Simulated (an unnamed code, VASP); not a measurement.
**One calculation of AlNi, two programs**

File INCAR:

```
  PREC = Accurate
  ENCUT = 600
  EDIFF = 1E-6
  ISMEAR = 0
  SIGMA = 0.1
  LREAL = F
  LASPH = T
  NELM = 120
  ALGO = Normal
  ISIF = 2
  LWAVE = F
  LCHARG = F
  GGA = CA
  NBANDS = 14
  GGA_COMPAT = F
```

File KPOINTS:

```
regular mesh
0
Gamma
  14 14 14
```

POSCAR

```
AlNi
1.0
    2.7745414349      0.0000000000      0.0000000000
    0.0000000000      2.7745414349      0.0000000000
    0.0000000000      0.0000000000      2.7745414349
Al Ni
1 1
Direct
    0.5000000000      0.5000000000      0.5000000000
    0.0000000000      0.0000000000      0.0000000000
```

Input for the unnamed code:

```yaml
crystal:
  lattice:
    - [2.7745414349, 0.0, 0.0]
    - [0.0, 2.7745414349, 0.0]
    - [0.0, 0.0, 2.7745414349]
  atoms:
    - { symbol: Al, position: [0.5, 0.5, 0.5] }
    - { symbol: Ni, position: [0.0, 0.0, 0.0] }
basis:
  ecutwfc: 420
kpoints:
  mp_grid: { grid: [14, 14, 14] }
hamiltonian:
  xc: lda
  pseudopotentials: { kind: paw, paw: { folder: soft_1 } }
scf:
  occupations: { method: gaussian, width: 0.1 }
output:
  forces: true
  stress: true
  eigenvalues: true
```

Alike in both runs: task single point; functional LDA; k mesh 14 × 14 × 14; occupations gaussian, width 0.1 eV; no spin polarisation.

```csv
,VASP,unnamed code
version,VASP 6.6.1,unnamed code
potentials or method,"VASP PAW LDA potentials, release 64 (Al, Ni)","scalar-relativistic, plane waves, PAW"
plane-wave cutoff (eV),600,420
valence electrons in the cell,13,21
```

```tsv
	VASP	unnamed code	unnamed code less VASP
gap on the k mesh at the Fermi level (eV)	none	none	-
pressure (GPa)	13.6	13.1	-0.47
```

The unnamed code warns that its potentials were made for another functional, while VASP's fit it. LDA's correlation is that of Perdew and Zunger in VASP and of Perdew and Wang (1992) in the unnamed code. A gap of «none» marks a metal or a gap that the smearing closes. VASP's potentials hold 13 valence electrons a cell and the unnamed code's 21, so a difference there can come from the potentials and not from the codes.

Cost of the runs:

|  | unnamed code | VASP |
| --- | --- | --- |
| wall time | 1.3 s | not given |
| run on | 4 threads | 1 core |
| processor | Intel Xeon Platinum 8259CL (Skylake/Cascade Lake) | Intel Xeon 8259CL |
| launch command | `dft run input.yaml --threads 4 --pin off --max-ram 10240MiB --backend cpu --events-out ev --progress --plain --runs-dir out` | `mpirun -np 1 vasp_std > vasp.out` |

Each run was timed once on a host shared with other jobs, which can slow it. A time includes anything else that the run computed. The unnamed code was a development build.
